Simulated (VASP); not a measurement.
# Sr3AlN3 (P6_3/m) in VASP: settings compared, part 2 of 2

VASP 6.6.1. Earlier steps stand in the parts before.

### Step 3. Electric field gradients, r2SCAN

POSCAR reads:

```
Sr3AlN3
1.0
    7.6614142586      0.0000000000      0.0000000000
   -3.8307071293      6.6349793769      0.0000000000
    0.0000000000      0.0000000000      5.3958570000
Sr Al N
6 2 6
Direct
    0.9278240100      0.6406490100      0.2500000000
    0.7128250000      0.0721759900      0.2500000000
    0.3593509900      0.2871750000      0.2500000000
    0.0721759900      0.3593509900      0.7500000000
    0.2871750000      0.9278240100      0.7500000000
    0.6406490100      0.7128250000      0.7500000000
    0.6666666667      0.3333333333      0.7500000000
    0.3333333333      0.6666666667      0.2500000000
    0.8939330100      0.5895040100      0.7500000000
    0.6955710000      0.1060669900      0.7500000000
    0.4104959900      0.3044290000      0.7500000000
    0.1060669900      0.4104959900      0.2500000000
    0.3044290000      0.8939330100      0.2500000000
    0.5895040100      0.6955710000      0.2500000000
```

INCAR.step1 reads:

```
SYSTEM = Sr3AlN3
PREC = Accurate
ENCUT = 520
ISMEAR = -1
SIGMA = 0.02
LREAL = .False.
LASPH = .True.
NELM = 100
NBANDS = 61
GGA = PE
ALGO = Normal
EDIFF = 1E-4
LWAVE = .True.
LCHARG = .False.
```

INCAR.step2 reads:

```
SYSTEM = Sr3AlN3
PREC = Accurate
ENCUT = 520
EDIFF = 1E-8
ISMEAR = -1
SIGMA = 0.02
LREAL = .False.
LASPH = .True.
NELM = 100
ALGO = Normal
ISIF = 2
LWAVE = .False.
LCHARG = .False.
METAGGA = R2SCAN
LMIXTAU = .True.
LEFG = .True.
NBANDS = 61
ISTART = 1
```

KPOINTS reads:

```
regular mesh
0
Gamma
  4 4 5
  0 0 0
```

Potentials or basis: VASP PAW PBE potentials, release 64 (Sr_sv, Al, N).

Launch:

```bash
$ cat potpaw_PBE.64/Sr_sv/POTCAR potpaw_PBE.64/Al/POTCAR potpaw_PBE.64/N/POTCAR > POTCAR
$ cp INCAR.step1 INCAR
$ mpirun -np 1 vasp_std > vasp.out
$ cp INCAR.step2 INCAR
$ mpirun -np 1 vasp_std > vasp.out
```

OUTCAR:

```text
SYSTEM = Sr3AlN3
   PREC = Accurate
   ENCUT = 520
   EDIFF = 1E-8
   ISMEAR = -1
   LREAL = .False.
   LASPH = .True.
   NELM = 100
   ISIF = 2
   METAGGA = R2SCAN
   ISTART = 1

 ion  position               nearest neighbor table
   1  0.928  0.641  0.250-  13 2.55  12 2.72   9 2.72   9 2.72  14 2.83   8 3.01   7 3.48   7 3.48
                             6 3.69   6 3.69   5 3.69   5 3.69   3 3.81   2 3.81   4 3.94   4 3.94
   2  0.713  0.072  0.250-  14 2.55  13 2.72  10 2.72  10 2.72  12 2.83   8 3.01   7 3.48   7 3.48
                             4 3.69   4 3.69   6 3.69   6 3.69   3 3.81   1 3.81   5 3.94   5 3.94
   3  0.359  0.287  0.250-  12 2.55  14 2.72  11 2.72  11 2.72  13 2.83   8 3.01   7 3.48   7 3.48
                             4 3.69   4 3.69   5 3.69   5 3.69   2 3.81   1 3.81   6 3.94   6 3.94
   4  0.072  0.359  0.750-  10 2.55   9 2.72  12 2.72  12 2.72  11 2.83   7 3.01   8 3.48   8 3.48
                             3 3.69   3 3.69   2 3.69   2 3.69   6 3.81   5 3.81   1 3.94   1 3.94
   5  0.287  0.928  0.750-  11 2.55  10 2.72  13 2.72  13 2.72   9 2.83   7 3.01   8 3.48   8 3.48
                             1 3.69   1 3.69   3 3.69   3 3.69   6 3.81   4 3.81   2 3.94   2 3.94
   6  0.641  0.713  0.750-   9 2.55  11 2.72  14 2.72  14 2.72  10 2.83   7 3.01   8 3.48   8 3.48
                             1 3.69   1 3.69   2 3.69   2 3.69   5 3.81   4 3.81   3 3.94   3 3.94
   7  0.667  0.333  0.750-  10 1.86   9 1.86  11 1.86   4 3.01   5 3.01   6 3.01   2 3.48   2 3.48
                             1 3.48   1 3.48   3 3.48   3 3.48
   8  0.333  0.667  0.250-  13 1.86  12 1.86  14 1.86   1 3.01   2 3.01   3 3.01   5 3.48   5 3.48
                             4 3.48   4 3.48   6 3.48   6 3.48
   9  0.894  0.590  0.750-   7 1.86   6 2.55   4 2.72   1 2.72   1 2.72   5 2.83
[... 1030 lines left out ...]

 Electric field gradients after diagonalization (V/A^2)
 (convention: |V_zz| > |V_xx| > |V_yy|)
----------------------------------------------------------------------
 ion       V_xx      V_yy      V_zz     asymmetry (V_yy - V_xx)/ V_zz
----------------------------------------------------------------------
   1     -58.814   -54.773   113.586       0.036
   2     -58.814   -54.773   113.586       0.036
   3     -58.814   -54.773   113.586       0.036
   4     -58.814   -54.773   113.586       0.036
   5     -58.814   -54.773   113.586       0.036
   6     -58.814   -54.773   113.586       0.036
   7     -31.776   -31.775    63.551       0.000
   8     -31.776   -31.775    63.551       0.000
   9      13.394     8.215   -21.609       0.240
  10      13.395     8.215   -21.610       0.240
  11      13.394     8.215   -21.609       0.240
  12      13.394     8.215   -21.609       0.240
  13      13.395     8.215   -21.610       0.240
  14      13.394     8.215   -21.609       0.240
----------------------------------------------------------------------

           NMR quadrupolar parameters

 Cq : quadrupolar parameter    Cq=e*Q*V_zz/h
 eta: asymmetry parameters     (V_yy - V_xx)/ V_zz
 Q  : nuclear electric quadrupole moment in mb (millibarn)
----------------------------------------------------------------------
 ion       Cq(MHz)       eta       Q (mb)
----------------------------------------------------------------------
   1       0.275       0.036       1.000
   2       0.275       0.036       1.000
   3       0.275       0.036       1.000
   4       0.275       0.036       1.000
   5       0.275       0.036       1.000
   6       0.275       0.036       1.000
   7       0.154       0.000       1.000
   8       0.154       0.000       1.000
   9      -0.052       0.240       1.000
  10      -0.052       0.240       1.000
  11      -0.052       0.240       1.000
  12      -0.052       0.240       1.000
  13      -0.052       0.240       1.000
  14      -0.052       0.240       1.000
----------------------------------------------------------------------
```

OUTCAR.step1:

```text
SYSTEM = Sr3AlN3
   PREC = Accurate
   ENCUT = 520
   ISMEAR = -1
   LREAL = .False.
   LASPH = .True.
[... 1021 lines left out ...]
     -0.75987      2.72363      1.34896        -0.002191      0.001309      0.000000
     -1.09204      5.93123      1.34896         0.002229      0.001243      0.000000
      1.85191      4.61510      1.34896        -0.000038     -0.002552      0.000000
 -----------------------------------------------------------------------------------
    total drift:                                0.000001     -0.000000     -0.000000

  FREE ENERGIE OF THE ION-ELECTRON SYSTEM (eV)
  ---------------------------------------------------
  free  energy   TOTEN  =       -78.5070636616 eV

  energy  without entropy=      -78.5070635643  energy(sigma->0) =      -78.50706361
```

It took 24 min on 1 thread of AMD EPYC 7R43 (Zen 3), shared host; peak memory 0.42 GiB.

Results:

| Quantity | Value |
| --- | --- |
| Free energy | -172.8804 eV |
| Pressure | -1.3 GPa |
| Largest force | 0.249 eV/Å |
| Band gap on the k mesh | 0.81 eV |
| Largest electric field gradient by atom | Sr +113.6; Al +63.6; N -21.6 V/Å² |

Forces on the atoms (eV/Å):
```
Sr  -0.010  0.011  0.000
Sr   0.014  0.003  0.000
Sr  -0.004 -0.014  0.000
Sr   0.010 -0.011  0.000
Sr  -0.014 -0.003  0.000
Sr   0.004  0.014  0.000
Al   0.000  0.000  0.000
Al   0.000  0.000  0.000
N   -0.089 -0.233  0.000
N   -0.157  0.194  0.000
N    0.246  0.039  0.000
N    0.089  0.233  0.000
N    0.157 -0.194  0.000
N   -0.246 -0.039  0.000
```

Stress tensor (GPa, compression positive):
```
-1.58  0.00  0.00
 0.00 -1.58  0.00
 0.00  0.00 -0.86
```

Levels at points of the mesh, in eV from the valence-band top:
```tsv
k point	band 46	band 47	band 48	band 49	band 50	band 51
(0.00, 0.00, 0.00)	-0.08	-0.08	0.00	0.81	2.59	2.62
(0.50, 0.00, 0.00)	-0.19	-0.07	-0.06	2.08	2.14	2.47
```

Electric field gradients, principal values (V/Å²):
```csv
atom,least,middle,greatest (by size)
1 Sr,-54.773,-58.814,113.586
2 Sr,-54.773,-58.814,113.586
3 Sr,-54.773,-58.814,113.586
4 Sr,-54.773,-58.814,113.586
5 Sr,-54.773,-58.814,113.586
6 Sr,-54.773,-58.814,113.586
7 Al,-31.775,-31.776,63.551
8 Al,-31.775,-31.776,63.551
9 N,8.215,13.394,-21.609
10 N,8.215,13.395,-21.610
11 N,8.215,13.394,-21.609
12 N,8.215,13.394,-21.609
13 N,8.215,13.395,-21.610
14 N,8.215,13.394,-21.609
```

Caveat: without QUAD_EFG the Cq values of the log hold for a quadrupole moment of 1 mb, not for the nuclei; the PAW data sets were made with another functional, which shifts forces and pressure a little. A k mesh can miss the band edges.
